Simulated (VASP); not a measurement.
**PtSe2: single point with PBE+D3(BJ)**

System: PtSe2, a slab with vacuum.

```
CELL_PARAMETERS angstrom
3.56592 0.00000 0.00000
-1.78296 3.08818 0.00000
0.00000 0.00000 23.52926
ATOMIC_POSITIONS crystal
Pt 0.00000 0.00000 0.25531
Pt 0.00000 0.00000 0.57936
Se 0.33333 0.66667 0.31937
Se 0.33333 0.66667 0.19125
Se 0.66667 0.33333 0.64342
Se 0.66667 0.33333 0.51530
```

This cell differs from its parent crystal: layers slid over each other.

```yaml
Program: VASP 6.6.1
Task: single point
Functional: PBE
Dispersion: D3(BJ)
Potentials_or_basis: VASP PAW PBE potentials, release 64 (Pt, Se)
Cutoff: 400 eV
k_mesh: 9 × 9 × 1
Occupations: gaussian, width 0.1 eV
Spin: no spin polarisation
Dipole_correction: yes
Further_INCAR_settings: ALGO = Normal; EDIFF = 1e-06; NBANDS = 31; NELMDL = -8
```

| Item | Value |
| --- | --- |
| Largest force | 0.073 eV/Å |
| Band gap on the k mesh | zero (bands 22 and 23 overlap by 0.81 eV) |
| Dispersion energy per atom | -0.333 eV |

Forces in eV/Å, atoms in the order of the input:
```
Pt   0.000  0.000  0.073
Pt   0.000  0.000 -0.073
Se   0.000  0.000  0.064
Se   0.000  0.000 -0.029
Se   0.000  0.000  0.029
Se   0.000  0.000 -0.064
```

Levels at points of the mesh, in eV from the Fermi level:
| k point | band 20 | band 21 | band 22 | band 23 | band 24 | band 25 |
| --- | --- | --- | --- | --- | --- | --- |
| (0.00, 0.00, 0.00) | 0.66 | 0.66 | 0.66 | 0.88 | 0.88 | 0.89 |

It took 2.1 min on 1 thread of Intel Xeon 8481C (shared host), peak memory 0.31 GiB.

Caveat: the cell differs from its parent crystal (layers slid over each other); spin-orbit coupling is left out, which moves the levels of the heavy elements.
